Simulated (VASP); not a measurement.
Here is a VASP 6.6.1 calculation.

Contents of INCAR:

```
SYSTEM = Si
PREC     = Accurate       ! precision mode
ENCUT    = 400            ! plane-wave cutoff, eV
EDIFF    = 1E-6           ! SCF threshold, eV
ISMEAR   = 0              ! smearing method
SIGMA    = 0.05           ! smearing width, eV
LREAL    = .False.        ! projectors in reciprocal space
LASPH    = .True.         ! aspherical terms in the spheres
NELM     = 120            ! most SCF steps
ALGO     = Normal         ! electronic algorithm
ISIF     = 2              ! what is computed and relaxed
LWAVE    = .False.        ! write WAVECAR
LCHARG   = .False.        ! write CHGCAR
GGA      = PS             ! functional
NBANDS   = 48             ! bands
GGA_COMPAT= .False.
```

File KPOINTS:

```
regular mesh
0
Gamma
  2 2 2
  0 0 0
```

POSCAR

```
Si
1.0
    0.0000000000      5.4300000000      5.4300000000
    5.4300000000      0.0000000000      5.4300000000
    5.4300000000      5.4300000000      0.0000000000
Si
17
Direct
    0.0044939227      0.0024867403      0.0023836096
    0.1344754144      0.1235973297      0.1238157459
    0.0182476059     -0.0415124309      0.5178080110
    0.1312355433      0.1065688766      0.6311073665
    0.0182255064      0.5175953039     -0.0412479742
    0.1313438306      0.6312005525      0.1064565378
   -0.0265430018      0.4737496317      0.4736275322
    0.1011162063      0.6002819521      0.6005340700
    0.5092218232      0.0086932781      0.0088527624
    0.6331248619      0.1330836096      0.1330683241
    0.5024852670      0.0026909761      0.5044278085
    0.6243656538      0.1236430018      0.6341017495
    0.5025906077      0.5044366483      0.0026931860
    0.6243889503      0.6339405157      0.1238850829
    0.4593617864      0.5175461326      0.5177380295
    0.6063319521      0.6314223757      0.6314374770
    0.8370910681      0.3361345304      0.3364244015
```

Potentials or basis: VASP PAW PBE potentials, release 64 (Si).

Command:

```console
$ cat potpaw_PBE.64/Si/POTCAR > POTCAR
$ mpirun -np 1 vasp_std > vasp.out
```

Task: Estimate the band gap on the k mesh.

Result: Zero (bands 34 and 35 overlap by 0.09 eV).

Task: Estimate the largest force.

Result: 0.018 eV/Å.

Forces on the atoms (eV/Å):
```
Si   0.012 -0.005 -0.008
Si  -0.013 -0.002  0.000
Si   0.009 -0.008  0.010
Si   0.011 -0.002  0.010
Si   0.010  0.011 -0.006
Si   0.010  0.008 -0.006
Si  -0.014 -0.007 -0.009
Si  -0.009 -0.008 -0.008
Si   0.008  0.005  0.006
Si   0.004  0.008  0.007
Si  -0.011 -0.005  0.010
Si   0.001 -0.005 -0.012
Si  -0.010  0.008 -0.007
Si   0.000 -0.012 -0.004
Si   0.000  0.011  0.011
Si  -0.013  0.006  0.006
Si   0.006 -0.004 -0.001
```

Caveat: the k points lie up to 0.50 Å⁻¹ apart; the PAW data sets were made with another functional, which shifts forces and pressure a little.

The PBEsol single point behind this (17 atoms in its input) took 86 s of wall time on one MPI rank of Intel Xeon 8481C. The host was shared with other jobs, which can slow a run.
